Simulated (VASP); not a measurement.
Here is a VASP 6.6.1 calculation.

The input INCAR:

```
SYSTEM = Zr
  PREC = Accurate
  ENCUT = 520
  EDIFF = 1E-8
  ISMEAR = -1
  SIGMA = 0.05
  LREAL = .False.
  LASPH = .True.
  NELM = 100
  ALGO = Normal
  ISIF = 2
  LWAVE = .False.
  LCHARG = .False.
  GGA = PE
  LEFG = .True.
  NBANDS = 12
```

The input KPOINTS:

```
regular mesh
0
Gamma
  16 16 16
  0 0 0
```

POSCAR

```
Zr
1.0
   -1.7874363931      1.7874363931      1.7874363931
    1.7874363931     -1.7874363931      1.7874363931
    1.7874363931      1.7874363931     -1.7874363931
Zr
1
Direct
    0.0000000000      0.0000000000      0.0000000000
```

Potentials or basis: VASP PAW PBE potentials, release 64 (Zr_sv).

Command:

```sh
$ cat potpaw_PBE.64/Zr_sv/POTCAR > POTCAR
$ mpirun -np 1 vasp_std > vasp.out
```

(1) Estimate the pressure.

(2) What does it give for the band gap on the k mesh?

## Answers

(1) 0.0 GPa.

(2) zero (band 6 reaches 10.06 eV, above the bottom of band 7 at 8.18 eV).

Caveat: without QUAD_EFG the Cq values of the log hold for a quadrupole moment of 1 mb, not for the nuclei.

Run time: the VASP run behind this took 34 s of wall time on one MPI rank of Intel Xeon Platinum 8375C (Ice Lake). The host was shared with other jobs, which can slow a run.
